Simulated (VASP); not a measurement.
# BN in VASP: notebook

BN is run at these levels: PBE; tasks: single point.

Everything below comes from runs of VASP 6.6.1. Logs are shortened: lines on timing, memory, paths and dates and some standing lists are left out, and cuts for length are marked.

### Step 1. The cell of the first run

The cell holds a slab with vacuum, 2 atoms: a = 2.469 Å, b = 2.469 Å, c = 28.000 Å, α = 90.00°, β = 90.00°, γ = 120.00°.

### Step 2. Single point, PBE

Contents of INCAR:

```
PREC = Accurate ; ENCUT = 520
EDIFF = 1E-6 ; ISMEAR = 0
SIGMA = 0.02 ; LREAL = False
LASPH = True ; NELM = 120
ALGO = Normal ; ISIF = 2
LWAVE = False ; LCHARG = True
LDIPOL = True ; IDIPOL = 3
DIPOL = 0.5 0.5 0.500 ; GGA = PE
LELF = True ; LVHAR = True
LVACPOTAV = True ; NBANDS = 11
GGA_COMPAT = False ; NELMDL = -8
```

Contents of KPOINTS:

```
regular mesh
0
Gamma
  12 12 1
```

Contents of POSCAR:

```
BN
1.0
    2.4690000000      0.0000000000      0.0000000000
   -1.2345000000      2.1382167219      0.0000000000
    0.0000000000      0.0000000000     28.0000000000
B N
1 1
Direct
    0.3333333333      0.6666666667      0.5025535714
    0.6666666667      0.3333333333      0.4974464286
```

Potentials or basis: VASP PAW PBE potentials, release 64 (B, N).

Run with:

```sh
$ cat potpaw_PBE.64/B/POTCAR potpaw_PBE.64/N/POTCAR > POTCAR
$ mpirun -np 1 vasp_std > vasp.out
```

OUTCAR:

```text
PREC = Accurate
   ENCUT = 520
   EDIFF = 1E-6
   ISMEAR = 0
   LREAL = False
   LASPH = True
   NELM = 120
   ISIF = 2
   GGA = PE
   NELMDL = -8

 ion  position               nearest neighbor table
   1  0.333  0.667  0.503-   2 1.43   2 1.43   2 1.43
   2  0.667  0.333  0.497-   1 1.43   1 1.43   1 1.43

  LATTYP: Found a hexagonal cell.
 ALAT       =     2.4690000000
 C/A-ratio  =    11.3406237343

  Lattice vectors:

 A1 = (   2.4690000000,   0.0000000000,   0.0000000000)
 A2 = (  -1.2345000000,   2.1382167219,   0.0000000000)
 A3 = (   0.0000000000,   0.0000000000,  28.0000000000)

Analysis of symmetry for initial positions (statically):
=====================================================================
 Subroutine PRICEL returns:
 Original cell was already a primitive cell.

 Routine SETGRP: Setting up the symmetry group for a
 hexagonal supercell.

 Subroutine GETGRP returns: Found  6 space group operations
 (whereof  6 operations were pure point group operations)
 out of a pool of 24 trial point group operations.

The static configuration has the point symmetry C_3v.

Analysis of symmetry for dynamics (positions and initial velocities):
=====================================================================
 Subroutine PRICEL returns:
 Original cell was already a primitive cell.

 Routine SETGRP: Setting up the symmetry group for a
 hexagonal supercell.

 Subroutine GETGRP returns: Found  6 space group operations
 (whereof  6 operations were pure point group operations)
 out of a pool of 24 trial point group operations.

The dynamic configuration has the point symmetry C_3v.

 Subroutine INISYM returns: Found  6 space group operations
 (whereof  6 operations are pure point group operations),
 and found     1 'primitive' translations

----------------------------------------------------------------------------------------

                                     Primitive cell

  volume of cell :     147.8192

  direct lattice vectors                    reciprocal lattice vectors
     2.469000000  0.000000000  0.000000000     0.405022276  0.233839720  0.000000000
    -1.234500000  2.138216722  0.000000000     0.000000000  0.467679440  0.000000000
     0.000000000  0.000000000 28.000000000     0.000000000  0.000000000  0.035714286

  length of vectors
     2.469000000  2.469000000 28.000000000     0.467679440  0.467679440  0.035714286

  position of ions in fractional coordinates (direct lattice)
     0.333333333  0.666666667  0.502553571
     0.666666667  0.333333333  0.497446429

  ion indices of the primitive-cell ions
   primitive index   ion index
                 1           1
                 2           2

----------------------------------------------------------------------------------------

 KPOINTS: regular mesh

Automatic generation of k-mesh.
 Grid dimensions read from file:
 generate k-points for:   12   12    1

 Generating k-lattice:

  Cartesian coordinates                     Fractional coordinates (reciprocal lattice)
     0.033751856  0.019486643  0.000000000     0.083333333  0.000000000  0.000000000
     0.000000000  0.038973287  0.000000000     0.000000000  0.083333333  0.000000000
     0.000000000  0.000000000  0.035714286     0.000000000  0.000000000  1.000000000

  Length of vectors
     0.038973287  0.038973287  0.035714286

  Shift w.r.t. Gamma in fractional coordinates (k-lattice)
     0.000000000  0.000000000  0.000000000

 Subroutine IBZKPT returns following result:
 ===========================================

 Found     19 irreducible k-points:

 Following reciprocal coordinates:
            Coordinates               Weight
  0.000000  0.000000  0.000000      1.000000
  0.083333 -0.000000  0.000000      6.000000
  0.166667 -0.000000  0.000000      6.000000
  0.250000 -0.000000  0.000000      6.000000
  0.333333 -0.000000  0.000000      6.000000
  0.416667 -0.000000  0.000000      6.000000
[... 11 lines left out ...]
  0.333333  0.250000  0.000000     12.000000
  0.333333  0.333333  0.000000      2.000000
   k-points           NKPTS =     19   k-points in BZ     NKDIM =     19   number of bands    NBANDS=     11
   number of dos      NEDOS =    301   number of ions     NIONS =      2
   total plane-waves  NPLWV =  68040
   dimension x,y,z NGX =    18 NGY =   18 NGZ =  210
   dimension x,y,z NGXF=    36 NGYF=   36 NGZF=  420
   ions per type =               1   1
   NGX,Y,Z   is equivalent  to a cutoff of  12.12, 12.12, 12.47 a.u.
   NGXF,Y,Z  is equivalent  to a cutoff of  24.24, 24.24, 24.94 a.u.
 SYSTEM =  unknown system
   PREC   = accura    normal or accurate (medium, high low for compatibility)
   ISTART =      0    job   : 0-new  1-cont  2-samecut
   ICHARG =      2    charge: 1-file 2-atom 10-const
   ISPIN  =      1    spin polarized calculation?
   LNONCOLLINEAR =      F non collinear calculations
   LSORBIT =      F    spin-orbit coupling
   LASPH  =      T    aspherical Exc in radial PAW
   ENCUT  =  520.0 eV  38.22 Ry    6.18 a.u.   4.59  4.59 52.06*2*pi/ulx,y,z
   NELM   =    120;   NELMIN=  2; NELMDL= -8     # of ELM steps
   EDIFF  = 0.1E-05   stopping-criterion for ELM
   LREAL  =      F    real-space projection
   EDIFFG = 0.1E-04   stopping-criterion for IOM
   NSW    =      0    number of steps for IOM
   IBRION =     -1    ionic relax: 0-MD 1-quasi-New 2-CG
   NFREE  =      0    steps in history (QN), initial steepest desc. (CG)
   ISIF   =      2    stress and relaxation
   ISYM   =      2    0-nonsym 1-usesym 2-fastsym
   POTIM  = 0.5000    time-step for ionic-motion
   TEBEG  =    0.0;   TEEND  =   0.0 temperature during run
   PSTRESS=    0.0 pullay stress
   NELECT =       8.0000    total number of electrons
   NUPDOWN=      -1.0000    fix difference up-down
   EMIN   =  10.00;   EMAX   =-10.00  energy-range for DOS
   EFERMI =   0.00;   METHOD = LEGACY
   ISMEAR =     0;   SIGMA  =   0.02  broadening in eV -4-tet -1-fermi 0-gaus
   EFERMI_NEDOS =   21; number of points for ismear=-14 and -15
   IALGO  =     38    algorithm
   IMIX   =      4    mixing-type and parameters
     AMIX     =   0.40;   BMIX     =  1.00
     AMIX_MAG =   1.60;   BMIX_MAG =  1.00
  volume/ion in A,a.u.               =      73.91       498.77
  Fermi-wavevector in a.u.,A,eV,Ry     =   0.619243  1.170200  5.217318  0.383462
  Thomas-Fermi vector in A             =   1.677971
   LORBIT       =      0    0 simple, 1 ext, 2 COOP (PROOUT), +10 PAW based schemes
   GGA     = PE    functional components
   LHFCALC =     F    Hartree Fock is set to
   AEXX    =    0.0000 exact exchange contribution
   IVDW    =     0    specifies the selected vdW correction
   LEPSILON=     F    determine dielectric tensor
   LRPA    =     F    only Hartree local field effects (RPA)
 non-spin polarized calculation
 Gauss-broadening in eV      SIGMA  =   0.02
  energy-cutoff  :      520.00
  volume of cell :      147.82
 maximum number of plane-waves:      4030
   NGX =  9   NGY =  9   NGZ =105

 dipolmoment           0.000000      0.000000      0.000000 electrons x Angstroem

 number of electron       7.9999998 magnetization

 dipolmoment           0.000000      0.000000     -0.033361 electrons x Angstroem

 Free energy of the ion-electron system (eV)
  ---------------------------------------------------
  ext. energy  EPLUGINS =         0.00000000
  ---------------------------------------------------
  free energy    TOTEN  =       -17.41757267 eV

  energy without entropy =      -17.41757267  energy(sigma->0) =      -17.41757267

 E-fermi :  -4.6980     XC(G=0):  -1.5478

 val. band max:       -4.7907652191   @ k =   0.3333   0.3333   0.0000
 cond. band min:      -0.5549291167   @ k =   0.0000   0.0000   0.0000
 fundamental gap:      4.2358361023
 Fermi energy:        -4.6980206643

 k-point     1 :       0.0000    0.0000    0.0000
  band No.  band energies     occupation
      1     -22.6641      2.00000
      2     -10.2243      2.00000
      3      -5.9161      2.00000
      4      -5.9161      2.00000
      5      -0.5549      0.00000
      6       0.5519      0.00000
      7       0.9739      0.00000
      8       1.4009      0.00000
      9       1.7232      0.00000
     10       2.4204      0.00000
     11       2.6745      0.00000

 k-point     2 :       0.0833   -0.0000    0.0000
  band No.  band energies     occupation
      1     -22.5256      2.00000
      2     -10.0403      2.00000
      3      -6.4934      2.00000
      4      -6.1863      2.00000
      5      -0.3308      0.00000
      6       0.7804      0.00000
      7       1.2020      0.00000
      8       1.6228      0.00000
      9       1.9514      0.00000
     10       2.6394      0.00000
     11       2.9025      0.00000

 k-point     3 :       0.1667   -0.0000    0.0000
  band No.  band energies     occupation
      1     -22.1172      2.00000
      2      -9.5009      2.00000
      3      -7.9450      2.00000
      4      -6.8424      2.00000
      5       0.3082      0.00000
      6       1.4632      0.00000
      7       1.8815      0.00000
      8       2.2809      0.00000
      9       2.6321      0.00000
     10       3.2797      0.00000
     11       3.5777      0.00000
[... 197 lines left out ...]
 k-point    18 :       0.3333    0.2500    0.0000
  band No.  band energies     occupation
      1     -19.0163      2.00000
      2     -12.9892      2.00000
      3     -11.2605      2.00000
      4      -5.1228      2.00000
      5       0.0762      0.00000
      6       7.3254      0.00000
      7       8.0619      0.00000
      8       8.9648      0.00000
      9       9.3783      0.00000
     10       9.6939      0.00000
     11      10.0023      0.00000

 k-point    19 :       0.3333    0.3333    0.0000
  band No.  band energies     occupation
      1     -18.8072      2.00000
      2     -12.8035      2.00000
      3     -11.9398      2.00000
      4      -4.7908      2.00000
      5      -0.1272      0.00000
      6       7.3086      0.00000
      7       9.1443      0.00000
      8      10.1477      0.00000
      9      10.3459      0.00000
     10      11.3817      0.00000
     11      11.4541      0.00000

------------------------ aborting loop because EDIFF is reached ----------------------------------------

  FORCE on cell =-STRESS in cart. coord.  units (eV):
  Direction    XX          YY          ZZ          XY          YZ          ZX
  --------------------------------------------------------------------------------------
  -------------------------------------------------------------------------------------
  Total        2.0789928      2.0789928     -0.3084483     -0.0000000     -0.0000000      0.0000000
  in kB       22.5337109     22.5337109     -3.3431982     -0.0000000     -0.0000000      0.0000000
  external PRESSURE =      13.9080745 kB  Pullay stress =       0.0000000 kB

 VOLUME and BASIS-vectors are now :
 -----------------------------------------------------------------------------
  energy-cutoff  :      520.00
  volume of cell :      147.82
      direct lattice vectors                 reciprocal lattice vectors
     2.469000000  0.000000000  0.000000000     0.405022276  0.233839720  0.000000000
    -1.234500000  2.138216722  0.000000000     0.000000000  0.467679440  0.000000000
     0.000000000  0.000000000 28.000000000     0.000000000  0.000000000  0.035714286

 POSITION                                       TOTAL-FORCE (eV/Angst)
 -----------------------------------------------------------------------------------
     -0.00000      1.42548     14.07150         0.000000      0.000000     -2.026824
      1.23450      0.71274     13.92850        -0.000000     -0.000000      2.026824
 -----------------------------------------------------------------------------------
    total drift:                                0.000000     -0.000000     -0.000013

  FREE ENERGIE OF THE ION-ELECTRON SYSTEM (eV)
  ---------------------------------------------------
  free  energy   TOTEN  =       -17.4175726684 eV

  energy  without entropy=      -17.4175726684  energy(sigma->0) =      -17.41757267

 vacuum level on the upper side and lower side of the slab         0.405         1.549
```

Wall time 1.8 min (1 thread of Intel Xeon 8259CL, shared host); peak memory 0.25 GiB.

Results:

* Free energy: -17.4176 eV
* Largest force: 2.027 eV/Å
* Band gap on the k mesh: 4.24 eV (least direct gap 4.66 eV)

Forces on the atoms (eV/Å):
```
B    0.000  0.000 -2.027
N    0.000  0.000  2.027
```

Levels at points of the mesh, in eV from the valence-band top:
```
           k point  band 1  band 2  band 3  band 4  band 5  band 6  band 7  band 8
(0.00, 0.00, 0.00)  -17.87   -5.43   -1.13   -1.13    4.24    5.34    5.76    6.19
(0.50, 0.00, 0.00)  -14.64   -8.98   -4.03   -0.93    4.68   10.11   12.44   12.78
```

### Step 3. Single point, PBE

Contents of INCAR:

```
PREC = Accurate
ENCUT = 520
EDIFF = 1E-6
ISMEAR = 0
SIGMA = 0.02
LREAL = F
LASPH = T
NELM = 120
ALGO = Normal
ISIF = 2
LWAVE = F
LCHARG = F
LDIPOL = T
IDIPOL = 3
DIPOL = 0.5 0.5 0.500
GGA = PE
NBANDS = 11
GGA_COMPAT = F
NELMDL = -8
```

Contents of KPOINTS:

```
Automatic mesh
0
Gamma
  12 12 1
```

Contents of POSCAR:

```
BN
1.0
    2.4690000000      0.0000000000      0.0000000000
   -1.2345000000      2.1382167219      0.0000000000
    0.0000000000      0.0000000000     28.0000000000
B N
1 1
Direct
    0.3333333333      0.6666666667      0.5076607143
    0.6666666667      0.3333333333      0.4923392857
```

Potentials or basis: VASP PAW PBE potentials, release 64 (B, N).

Run with:

```sh
$ cat potpaw_PBE.64/B/POTCAR potpaw_PBE.64/N/POTCAR > POTCAR
$ mpirun -np 1 vasp_std > vasp.out
```

It took 90 s on 1 thread of Intel Xeon 8259CL, shared host; peak memory 0.24 GiB.

It converged, with:

* Free energy: -16.2464 eV
* Largest force: 6.190 eV/Å
* Band gap on the k mesh: 2.78 eV

Forces on the atoms (eV/Å):
```
B    0.000  0.000 -6.190
N    0.000  0.000  6.190
```

Levels at points of the mesh, in eV from the valence-band top:
| k point | band 1 | band 2 | band 3 | band 4 | band 5 | band 6 | band 7 | band 8 |
| --- | --- | --- | --- | --- | --- | --- | --- | --- |
| (0.00, 0.00, 0.00) | -17.50 | -5.32 | 0.00 | 0.00 | 2.78 | 4.56 | 5.08 | 6.00 |
| (0.50, 0.00, 0.00) | -14.10 | -8.41 | -2.87 | -0.92 | 3.48 | 9.33 | 11.71 | 12.33 |

[end of part 1 of 2]

The gap in the log of VASP goes by the Fermi energy; the results here count the filled bands.